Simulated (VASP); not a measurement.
**CuO: relaxation of cell and atoms with LDA**

Crystal: CuO.

```
CELL_PARAMETERS angstrom
2.34185 -1.71130 0.00000
2.34185 1.71130 0.00000
-0.85003 0.00000 5.05787
ATOMIC_POSITIONS crystal
Cu 0.50000 0.00000 0.50000
Cu 0.00000 0.50000 0.00000
O 0.41840 0.58160 0.75000
O 0.58160 0.41840 0.25000
```

```
Program                : VASP 6.6.1
Task                   : relaxation of cell and atoms
Functional             : LDA
Potentials or basis    : VASP PAW LDA potentials, release 64 (Cu_sv_GW, O)
Cutoff                 : 820 eV
k mesh                 : 10 × 10 × 5
Occupations            : fermi-dirac, width 0.05 eV
Spin                   : no spin polarisation
Dipole correction      : no
Further INCAR settings : ALGO = Normal; EDIFF = 1e-07; IBRION = 2; EDIFFG = -0.01; NSW = 60; ISIF = 3
```

| Item | Value |
| --- | --- |
| Relaxed volume | 10.15 Å³/atom |
| Relaxed cell | a = 2.846 Å, b = 2.846 Å, c = 5.056 Å, α = 91.86°, β = 91.86°, γ = 82.73° |
| Space group after relaxing (to 0.1 Å) | C2/c (No. 15) |
| Energy gained by relaxing | 35.3 meV/atom |
| Ionic steps | 33 |
| Pressure after relaxing | 0.0 GPa |
| Band gap on the k mesh | zero (bands 25 and 26 overlap by 0.92 eV) |

Stress tensor (GPa, compression positive):
```
 0.07  0.00 -0.11
 0.00 -0.07  0.00
-0.11  0.00  0.10
```

The path:
| step | energy change (eV) | largest force (eV/Å) | pressure (GPa) | volume (Å³) |
| --- | --- | --- | --- | --- |
| 1 | 0.0000 | 0.4463 | -9.83 | 40.54 |
| 2 | -0.0175 | 0.0019 | 11.50 | 37.00 |
| 3 | -0.0735 | 0.2281 | 0.57 | 38.58 |
| 4 | -0.0735 | 0.2220 | 0.76 | 38.55 |
| 5 | -0.0804 | 0.1553 | 0.71 | 38.64 |
| 6 | -0.0875 | 0.0086 | 0.74 | 38.82 |
| 7 | -0.0940 | 0.0356 | -0.03 | 39.07 |
| 8 | -0.1060 | 0.1091 | -2.29 | 39.81 |
| 9 | -0.1013 | 0.2060 | -6.22 | 41.25 |
| 10 | -0.1087 | 0.1372 | -3.42 | 40.24 |
| 11 | -0.1114 | 0.1367 | -3.20 | 40.25 |
| 12 | -0.1183 | 0.1325 | -2.49 | 40.27 |
| 13 | -0.1275 | 0.1296 | -1.14 | 40.29 |
| 14 | -0.1285 | 0.1294 | 1.59 | 40.25 |
| 15 | -0.1309 | 0.1253 | 0.43 | 40.28 |
| 16 | -0.1323 | 0.1081 | 0.23 | 40.34 |
| 17 | -0.1344 | 0.0726 | -0.15 | 40.47 |
| 18 | -0.1349 | 0.0019 | -0.93 | 40.71 |
| 19 | -0.1353 | 0.0306 | -0.53 | 40.61 |
| 20 | -0.1361 | 0.0206 | -0.09 | 40.51 |
| 21 | -0.1364 | 0.0108 | 0.42 | 40.41 |
| 22 | -0.1365 | 0.0074 | 0.66 | 40.37 |
| 23 | -0.1371 | 0.0114 | 0.51 | 40.40 |
| 24 | -0.1380 | 0.0255 | 0.00 | 40.47 |
| 25 | -0.1381 | 0.0288 | -0.06 | 40.48 |
| 26 | -0.1387 | 0.0286 | 0.01 | 40.49 |
| 27 | -0.1400 | 0.0318 | 0.14 | 40.50 |
| 28 | -0.1408 | 0.0446 | 0.41 | 40.52 |
| 29 | -0.1412 | 0.0201 | -0.31 | 40.66 |
| 30 | -0.1412 | 0.0227 | -0.30 | 40.65 |
| 31 | -0.1412 | 0.0248 | -0.17 | 40.63 |
| 32 | -0.1412 | 0.0241 | -0.18 | 40.64 |
| 33 | -0.1413 | 0.0013 | 0.03 | 40.59 |

Final structure:
```
Cu O
1.0
     2.13286   -1.88099    0.11982
     2.13286    1.88099    0.11982
    -0.50153    0.00000    5.03061
Cu O
2 2
Direct
  0.50000 0.00000 0.50000
  0.00000 0.50000 0.00000
  0.48570 0.51430 0.75000
  0.51430 0.48570 0.25000
```

Levels at points of the mesh, in eV from the Fermi level:
| k point | band 22 | band 23 | band 24 | band 25 | band 26 | band 27 | band 28 | band 29 |
| --- | --- | --- | --- | --- | --- | --- | --- | --- |
| (0.00, 0.00, 0.00) | -2.58 | -2.55 | -2.06 | 0.55 | 0.88 | 1.67 | 6.13 | 7.61 |
| (0.50, 0.00, 0.00) | -2.04 | -1.70 | -1.67 | 0.24 | 0.46 | 3.41 | 6.23 | 6.63 |
| (0.50, 0.50, 0.00) | -2.51 | -1.66 | -1.30 | -1.20 | 1.23 | 1.88 | 7.23 | 8.85 |

Run time: 67 min on 1 thread of Intel(R) Xeon(R) 6975P-C (Granite Rapids), with other jobs on the host, peak memory 0.44 GiB.

Caveat: semilocal functionals often make such compounds metallic where correlation or magnetic order opens a gap, which also shifts bond lengths. With open d or f shells a metallic result of LDA can be an artefact of self-interaction; +U or a hybrid may open a gap.
